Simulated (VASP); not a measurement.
# Ag: single point with LDA

Ag:

```
Ag
1.0
     2.41017    0.00000    0.00000
    -1.20509    2.08727    0.00000
     0.00000    0.00000    2.31725
Ag
1
Direct
  0.00000 0.00000 0.00000
```

This isn't the form of Ag at room conditions, which is fcc.

* Program: VASP 6.6.1
* Task: single point
* Functional: LDA
* Potentials or basis: VASP PAW LDA potentials, release 64 (Ag)
* Cutoff: 500 eV
* k mesh: 18 × 18 × 17
* Occupations: fermi-dirac, width 0.08 eV
* Spin: no spin polarisation

```
Pressure               : 140.2 GPa
Band gap on the k mesh : zero (an odd number of electrons rules out a gap without spin polarisation)
```

Stress tensor (GPa, compression positive):
```
140.44   0.00   0.00
  0.00 140.44   0.00
  0.00   0.00 139.68
```

Levels at points of the mesh, in eV from the Fermi level:
| k point | band 2 | band 3 | band 4 | band 5 | band 6 | band 7 | band 8 | band 9 | band 10 | band 11 |
| --- | --- | --- | --- | --- | --- | --- | --- | --- | --- | --- |
| (0.00, 0.00, 0.00) | -9.99 | -6.97 | -6.97 | -2.99 | -2.99 | 16.42 | 16.63 | 24.37 | 24.37 | 26.22 |
| (0.50, 0.00, 0.00) | -8.55 | -5.53 | -3.53 | -2.57 | -1.75 | 6.19 | 14.86 | 19.93 | 24.54 | 25.00 |

It took 22 s on 1 thread of Intel(R) Xeon(R) Processor (Emerald Rapids), with other jobs on the host, peak memory 0.15 GiB.

Caveat: the cell stands under pressure.
